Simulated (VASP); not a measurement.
Input of a VASP 6.6.1 run:

INCAR

```
PREC = Accurate
ENCUT = 520
EDIFF = 1E-8
ISMEAR = 0
SIGMA = 0.01
LREAL = F
LASPH = T
NELM = 100
ALGO = Normal
ISIF = 2
LWAVE = F
LCHARG = F
METAGGA = R2SCAN
LMIXTAU = T
NBANDS = 15
IBRION = 6
NFREE = 2
POTIM = 0.015
NSW = 1
```

File KPOINTS:

```
regular mesh
0
Gamma
  6 6 6
```

Contents of POSCAR:

```
KI
1.0
    3.0768090979      3.0768090979      0.0000000000
   -3.0768090979      3.0768090979      0.0000000000
    0.0000000000      3.0768090979      3.0768090979
K I
1 1
Direct
    0.0000000000      0.0000000000      0.0000000000
    0.5000000000      0.5000000000      0.0000000000
```

Potentials or basis: VASP PAW PBE potentials, release 64 (K_sv, I).

Command:

```console
$ cat potpaw_PBE.64/K_sv/POTCAR potpaw_PBE.64/I/POTCAR > POTCAR
$ mpirun -np 1 vasp_std > vasp.out
```

Problem. Estimate the highest phonon frequency at Γ, LO-TO splitting left out.

Solution. 220 cm⁻¹.

Phonon frequencies in cm⁻¹ (negative: imaginary):
| q point | frequencies |
| --- | --- |
| (0.000, 0.000, 0.000) | 0 0 0 220 220 220 |

Caveat: the cell stands under pressure or tension, which shifts response properties.

Cost: the r2SCAN phonon run behind this took 2.7 min (wall time) on one MPI rank of Intel Xeon 6975P-C (Granite Rapids). The host was shared with other jobs, which can slow a run.
